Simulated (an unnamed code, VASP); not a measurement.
**GaP: VASP beside the unnamed code**

The input POSCAR:

```
GaP
1.0
   -0.0272539929      2.6981453017      2.6981453017
    2.6981453017     -0.0272539929      2.6981453017
    2.6981453017      2.6981453017     -0.0272539929
Ga P
1 1
Direct
   -0.0007174785     -0.0007174785     -0.0007174785
    0.2507174785      0.2507174785      0.2507174785
```

The input INCAR.step1:

```
PREC = Accurate ; ENCUT = 520
EDIFF = 1E-5 ; ISMEAR = 0
SIGMA = 0.01 ; LREAL = False
LASPH = True ; NELM = 100
ALGO = Normal ; ISIF = 2
LWAVE = True ; LCHARG = False
NBANDS = 16 ; GGA = PE
```

Contents of INCAR.step2:

```
PREC = Accurate ; ENCUT = 520
EDIFF = 1E-6 ; ISMEAR = 0
SIGMA = 0.01 ; LREAL = False
LASPH = True ; NELM = 100
ALGO = Normal ; ISIF = 2
LWAVE = False ; LCHARG = False
GGA = PE ; LHFCALC = True
HFSCREEN = 0.2079 ; PRECFOCK = Normal
NBANDS = 16 ; ISTART = 1
```

File KPOINTS:

```
regular mesh
0
Gamma
  6 6 6
```

Input for the unnamed code:

```yaml
crystal:
  lattice:
    - [-0.0272539929, 2.6981453017, 2.6981453017]
    - [2.6981453017, -0.0272539929, 2.6981453017]
    - [2.6981453017, 2.6981453017, -0.0272539929]
  atoms:
    - { symbol: Ga, position: [-0.0007174785, -0.0007174785, -0.0007174785] }
    - { symbol: P, position: [0.2507174785, 0.2507174785, 0.2507174785] }
kpoints:
  mp_grid: { grid: [6, 6, 6] }
  band_path:
    path:
      - [0.0, 0.0, 0.0]
      - [-0.5, -0.5, 0.0]
      - [-0.375, -0.375, 0.25]
      - [-0.375, 0.0, 0.375]
      - [0.0, 0.0, 0.5]
      - [-0.5, -0.25, 0.25]
      - [0.0, 0.432292, 0.432292]
    npoints: 1
hamiltonian:
  xc: hse06
scf:
  occupations: { method: fixed }
  n_extra_bands: 4
output:
  forces: true
  stress: true
  eigenvalues: true
```

Change from the starting cell: shear_111 strain -1.5%.

Alike in both runs: task single point; functional HSE06; k mesh 6 × 6 × 6; no spin polarisation.

|  | VASP | unnamed code |
| --- | --- | --- |
| version | VASP 6.6.1 | unnamed code |
| potentials or method | VASP PAW PBE potentials, release 64 (Ga_d, P) | plane waves, PAW |
| plane-wave cutoff (eV) | 520 | 420 |
| occupations | gaussian, width 0.01 eV | fixed |
| valence electrons in the cell | 18 | 18 |

The unnamed code gave:

```
gap on the k mesh at the Fermi level (eV)                     : 2.15
pressure (GPa)                                                : 2.1
traceless stress, the component that is largest in VASP (GPa) : 0.74
rms of the force components (eV/Å)                            : 0.003
```

Q: What did VASP give for the same quantities?

A: gap on the k mesh at the Fermi level (eV): 2.16; pressure (GPa): 2.0; traceless stress, the component that is largest in VASP (GPa): 0.74; rms of the force components (eV/Å): 0.001.

Atom by atom the forces differ by 0.002 eV/Å (rms over components). The unnamed code's warnings: stress exchange threshold loose, stress scf threshold loose.

Time and hardware:

- unnamed code: 43 s of wall time on 4 threads of an Intel Xeon at 2.7 GHz, started by `dft run input.yaml --threads 4 --pin off --max-ram 4608MiB --backend cpu --events-out ev --progress --plain --runs-dir out`.

Each time is that of a single run on a host shared with other jobs, which can slow it. A time includes anything else that the run computed. The unnamed code was a development build. These times show the scale of the cost.
